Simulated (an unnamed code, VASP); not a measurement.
## Two plane-wave programs on MgSi2N2

Contents of INCAR:

```
SYSTEM = MgSi2N2
  ALGO = Normal
  EDIFF = 1E-6
  ENCUT = 840
  GGA = PE
  GGA_COMPAT = .False.
  ISIF = 2
  ISMEAR = 0
  ISPIN = 2
  LASPH = .True.
  LCHARG = .False.
  LORBIT = 11
  LREAL = .False.
  LWAVE = .False.
  MAGMOM = 0 0 0 1 1
  NBANDS = 26
  NELM = 200
  PREC = Accurate
  SIGMA = 0.1
```

The input KPOINTS:

```
k-points
0
Gamma
  6 6 4
  0 0 0
```

The input POSCAR:

```
MgSi2N2
1.0
    3.4002711230      0.0000000000      0.0000000000
   -1.7001355615      2.9447211723      0.0000000000
    0.0000000000      0.0000000000      6.9613389887
Mg Si N
1 2 2
Direct
    0.0000000000      0.0000000000      0.0000000000
    0.3333333333      0.6666666667      0.3962185641
    0.6666666667      0.3333333333      0.6037814359
    0.3333333333      0.6666666667      0.1627481867
    0.6666666667      0.3333333333      0.8372518133
```

Input for the unnamed code:

```yaml
crystal:
  lattice:
    - [3.400271123, 0.0, 0.0]
    - [-1.7001355615, 2.9447211723, 0.0]
    - [0.0, 0.0, 6.9613389887]
  atoms:
    - { symbol: Mg, position: [0.0, 0.0, 0.0] }
    - { symbol: Si, position: [0.3333333333, 0.6666666667, 0.3962185641] }
    - { symbol: Si, position: [0.6666666667, 0.3333333333, 0.6037814359] }
    - { symbol: "N", position: [0.3333333333, 0.6666666667, 0.1627481867], spin: 1.0 }
    - { symbol: "N", position: [0.6666666667, 0.3333333333, 0.8372518133], spin: 1.0 }
basis:
  ecutwfc: 420
kpoints:
  mp_grid: { grid: [6, 6, 4] }
hamiltonian:
  xc: pbe
scf:
  occupations: { method: gaussian, width: 0.1 }
  lower_state_search: "off"
output:
  forces: true
  stress: true
  eigenvalues: true
  populations: true
magnetization:
  spin_polarized: true
```

Alike in both runs: task single point; functional PBE; k mesh 6 × 6 × 4; occupations gaussian, width 0.1 eV; collinear spin.

|  | VASP | unnamed code |
| --- | --- | --- |
| version | VASP 6.6.1 | unnamed code |
| potentials or method | VASP PAW PBE potentials, release 64 (Mg_sv, Si, N) | scalar-relativistic, plane waves, PAW |
| plane-wave cutoff (eV) | 840 | 420 |
| valence electrons in the cell | 28 | 28 |

|  | VASP | unnamed code | unnamed code less VASP |
| --- | --- | --- | --- |
| gap on the k mesh at the Fermi level (eV) | none | none | - |
| pressure (GPa) | 0.0 | 0.0 | -0.04 |
| traceless stress, the component that is largest in VASP (GPa) | 0.26 | -0.07 | -0.332 |
| rms of the force components (eV/Å) | 0.032 | 0.006 | -0.0259 |
| net moment per atom (μB) | 0.00 | 0.00 | 0.000 |

Atom by atom the forces differ by 0.038 eV/Å (rms over components). A gap of «none» marks a metal or a gap that the smearing closes. With one functional, cell and mesh, what is left measures potentials, basis and numerics. The unnamed code's warnings: seeded moment not kept.

Time and hardware:

|  | unnamed code | VASP |
| --- | --- | --- |
| wall time | 12 s | not given |
| run on | 1 thread | 1 core |
| processor | AMD EPYC (Zen 3) | Intel Xeon Platinum 8259CL (Skylake/Cascade Lake) |
| launch command | `dft run input.yaml --threads 1 --pin off --max-ram 2560MiB --backend cpu --events-out ev --progress --plain --runs-dir out` | `mpirun -np 1 vasp_std > vasp.out` |

Each run was timed once on a shared host, so it is rough. A run may also have computed things that aren't shown. The unnamed code was a development build.
